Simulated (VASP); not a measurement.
# LiNbO3 (R-3) in VASP: a series of runs, part 2 of 2

VASP 6.6.1. The steps go on from the part before.

### 3 Single point, LDA

This run uses another cell than the first one, of 10.59 Å³/atom.

INCAR reads:

```
PREC     = Accurate       # precision mode
ENCUT    = 520            # plane-wave cutoff, eV
EDIFF    = 1E-7           # SCF threshold, eV
ISMEAR   = 0              # smearing method
SIGMA    = 0.02           # smearing width, eV
LREAL    = False          # projectors in reciprocal space
LASPH    = True           # aspherical terms in the spheres
NELM     = 100            # most SCF steps
ALGO     = Normal         # electronic algorithm
ISIF     = 2              # what is computed and relaxed
LWAVE    = False          # write WAVECAR
LCHARG   = False          # write CHGCAR
GGA      = CA             # functional
NBANDS   = 45             # bands
```

KPOINTS reads:

```
regular mesh
0
Gamma
  6 6 6
```

POSCAR reads:

```
LiNbO3
1.0
    2.5728411281      1.4854305179      4.6197910884
   -2.5728411281      1.4854305179      4.6197910884
    0.0000000000     -2.9708610357      4.6197910884
Li Nb O
2 2 6
Direct
    0.3567149619      0.3567149619      0.3567149619
    0.6432850381      0.6432850381      0.6432850381
    0.1441165762      0.1441165762      0.1441165762
    0.8558834238      0.8558834238      0.8558834238
    0.5602157488      0.9564036787      0.2200141858
    0.2200141858      0.5602157488      0.9564036787
    0.9564036787      0.2200141858      0.5602157488
    0.4397842512      0.0435963213      0.7799858142
    0.7799858142      0.4397842512      0.0435963213
    0.0435963213      0.7799858142      0.4397842512
```

Potentials or basis: VASP PAW LDA potentials, release 64 (Li_sv, Nb_sv, O).

Run with:

```bash
cat potpaw_LDA.64/Li_sv/POTCAR potpaw_LDA.64/Nb_sv/POTCAR potpaw_LDA.64/O/POTCAR > POTCAR
mpirun -np 1 vasp_std > vasp.out
```

OUTCAR:

```text
PREC = Accurate
   ENCUT = 520
   EDIFF = 1E-7
   ISMEAR = 0
   LREAL = False
   LASPH = True
   NELM = 100
   ISIF = 2
   GGA = CA

 ion  position               nearest neighbor table
   1  0.357  0.357  0.357-   8 2.10   9 2.10  10 2.10   6 2.19   7 2.19   5 2.19
   2  0.643  0.643  0.643-   5 2.10   6 2.10   7 2.10   9 2.19  10 2.19   8 2.19
   3  0.144  0.144  0.144-   8 1.88  10 1.88   9 1.88   7 2.10   6 2.10   5 2.10   4 3.04   4 3.04
                             4 3.04
   4  0.856  0.856  0.856-   5 1.88   7 1.88   6 1.88  10 2.10   9 2.10   8 2.10   3 3.04   3 3.04
[... 1378 lines left out ...]
  external PRESSURE =       2.3950832 kB  Pullay stress =       0.0000000 kB

 VOLUME and BASIS-vectors are now :
 -----------------------------------------------------------------------------
  energy-cutoff  :      520.00
  volume of cell :      105.93
      direct lattice vectors                 reciprocal lattice vectors
     2.572841128  1.485430518  4.619791088     0.194337689  0.112200917  0.072153335
    -2.572841128  1.485430518  4.619791088    -0.194337689  0.112200917  0.072153335
     0.000000000 -2.970861036  4.619791088     0.000000000 -0.224401835  0.072153335

 POSITION                                       TOTAL-FORCE (eV/Angst)
 -----------------------------------------------------------------------------------
      0.00000      0.00000      4.94385         0.000000     -0.000000     -0.002649
      0.00000      0.00000      8.91553         0.000000      0.000000      0.002649
      0.00000      0.00000      1.99737         0.000000      0.000000      0.033362
      0.00000      0.00000     11.86201         0.000000     -0.000000     -0.033362
     -1.01933      1.59920      8.02288        -0.014282     -0.037792      0.029491
     -0.87528     -1.68237      8.02288         0.039870      0.006527      0.029491
      1.89461      0.08316      8.02288        -0.025588      0.031265      0.029491
      1.01933     -1.59920      5.83649         0.014282      0.037792     -0.029491
      0.87528      1.68237      5.83649        -0.039870     -0.006527     -0.029491
     -1.89461     -0.08316      5.83649         0.025588     -0.031265     -0.029491
 -----------------------------------------------------------------------------------
    total drift:                               -0.000000     -0.000000     -0.000000

  FREE ENERGIE OF THE ION-ELECTRON SYSTEM (eV)
  ---------------------------------------------------
  free  energy   TOTEN  =       -87.1796144987 eV

  energy  without entropy=      -87.1796144987  energy(sigma->0) =      -87.17961450
```

stdout:

```text
POSCAR found type information on POSCAR LiNbO
 POSCAR found :  3 types and      10 ions
 scaLAPACK will be used
 LDA part: xc-table for (Slater(with rela. corr.)+CA(PZ))
 , standard interpolation
 POSCAR, INCAR and KPOINTS ok, starting setup
 FFT: planning ... GRIDC
 FFT: planning ... GRID_SOFT
 FFT: planning ... GRID
 WAVECAR not read
 entering main loop
```

Wall time 3.7 min (1 thread of Intel Xeon Platinum 8559C (Emerald Rapids), shared host); peak memory 0.31 GiB.

Results:

* Free energy: -87.1796 eV
* Largest force: 0.050 eV/Å
* Band gap on the k mesh: 3.94 eV (least direct gap 3.96 eV)

Forces on the atoms (eV/Å):
```
Li   0.000  0.000 -0.003
Li   0.000  0.000  0.003
Nb   0.000  0.000  0.033
Nb   0.000  0.000 -0.033
O   -0.014 -0.038  0.029
O    0.040  0.007  0.029
O   -0.026  0.031  0.029
O    0.014  0.038 -0.029
O   -0.040 -0.007 -0.029
O    0.026 -0.031 -0.029
```

Levels at points of the mesh, in eV from the valence-band top:
```csv
k point,band 30,band 31,band 32,band 33,band 34,band 35,band 36,band 37,band 38,band 39
"(0.00, 0.00, 0.00)",-0.57,-0.47,-0.33,-0.22,-0.22,4.39,4.76,4.87,4.87,5.18
"(0.50, 0.00, 0.00)",-0.66,-0.40,-0.26,-0.18,-0.13,3.97,4.05,4.77,4.97,5.43
"(0.50, 0.50, 0.00)",-0.83,-0.40,-0.33,-0.23,-0.08,3.96,4.47,4.76,4.95,5.41
"(0.50, 0.50, 0.50)",-0.46,-0.37,-0.37,-0.33,-0.33,4.35,4.91,4.91,5.11,5.20
```

Caveat: the cutoff is under 1.25 times the usual one of these potentials, so pressure, stress and relaxed cells hold a basis-set (Pulay) error.

### 4 Single point, LDA (10.91 Å³/atom)

This run uses another cell than the first one, of 10.91 Å³/atom.

INCAR reads:

```
SYSTEM = LiNbO3
PREC = Accurate
ENCUT = 520
EDIFF = 1E-6
ISMEAR = 0
SIGMA = 0.02
LREAL = .False.
LASPH = .True.
NELM = 80
ALGO = Normal
ISIF = 2
LWAVE = .False.
LCHARG = .False.
GGA = CA
NBANDS = 45
```

KPOINTS reads:

```
Automatic mesh
0
Gamma
  6 6 6
  0 0 0
```

POSCAR reads:

```
LiNbO3
1.0
    2.5896097961      1.4951119129      4.6969597871
   -2.5896097961      1.4951119129      4.6969597871
    0.0000000000     -2.9902238257      4.6969597872
Li Nb O
2 2 6
Direct
    0.3566326806      0.3566326806      0.3566326806
    0.6433673194      0.6433673194      0.6433673194
    0.1447880528      0.1447880528      0.1447880528
    0.8552119472      0.8552119472      0.8552119472
    0.5605749342      0.9575387923      0.2155507778
    0.2155507778      0.5605749342      0.9575387923
    0.9575387923      0.2155507778      0.5605749342
    0.4394250658      0.0424612077      0.7844492222
    0.7844492222      0.4394250658      0.0424612077
    0.0424612077      0.7844492222      0.4394250658
```

Run with:

```bash
cat potpaw_LDA.64/Li_sv/POTCAR potpaw_LDA.64/Nb_sv/POTCAR potpaw_LDA.64/O/POTCAR > POTCAR
mpirun -np 1 vasp_std > vasp.out
```

Run time: 3.5 min. Hardware: 1 thread of Intel Xeon Platinum 8559C (Emerald Rapids), shared host; peak memory 0.3 GiB.

It converged, with:

| Property | Result |
| --- | --- |
| Free energy | -87.1580 eV |
| Largest force | 0.052 eV/Å |
| Band gap on the k mesh | 3.96 eV (least direct gap 3.97 eV) |

Forces in eV/Å, atoms in the order of the input:
```
Li   0.000  0.000 -0.009
Li   0.000  0.000  0.009
Nb   0.000  0.000  0.037
Nb   0.000  0.000 -0.037
O   -0.019 -0.038  0.030
O    0.042  0.003  0.030
O   -0.024  0.035  0.030
O    0.019  0.038 -0.030
O   -0.042 -0.003 -0.030
O    0.024 -0.035 -0.030
```

Levels at points of the mesh, in eV from the valence-band top:
| k point | band 32 | band 33 | band 34 | band 35 | band 36 | band 37 |
| --- | --- | --- | --- | --- | --- | --- |
| (0.00, 0.00, 0.00) | -0.36 | -0.22 | -0.22 | 4.42 | 4.70 | 4.88 |
| (0.50, 0.00, 0.00) | -0.25 | -0.18 | -0.12 | 3.98 | 4.08 | 4.72 |
| (0.50, 0.50, 0.00) | -0.32 | -0.21 | -0.06 | 3.98 | 4.45 | 4.72 |
| (0.50, 0.50, 0.50) | -0.34 | -0.34 | -0.34 | 4.34 | 4.92 | 4.92 |

Caveat: the cutoff is under 1.25 times the usual one of these potentials, so pressure, stress and relaxed cells hold a basis-set (Pulay) error. A k mesh can miss the band edges.

### 5 Summary

| task | cell | cutoff (eV) | gap on the mesh (eV) | largest force (eV/Å) |
| --- | --- | --- | --- | --- |
| relaxation of shape and atoms at fixed volume | relaxed from a = 5.283 Å, angles 56.7°, 10 atoms, atomic positions A | 600 | 3.84 | - |
| single point | a = 5.493 Å, angles 55.9°, 10 atoms, atomic positions B | 520 | 3.94 | 0.05 |
| single point | a = 5.568 Å, angles 55.4°, 10 atoms, atomic positions C | 520 | 3.96 | 0.05 |

Alike in all rows: level LDA; potentials or basis VASP PAW LDA potentials, release 64 (Li_sv, Nb_sv, O); no spin polarisation; k mesh 6 × 6 × 6; smearing gaussian 0.02 eV.

Caveats: the cutoff is under 1.25 times the usual one of these potentials, so pressure, stress and relaxed cells hold a basis-set (Pulay) error.

Total energies depend on the potentials used, so only differences within one code and one set of settings carry meaning.
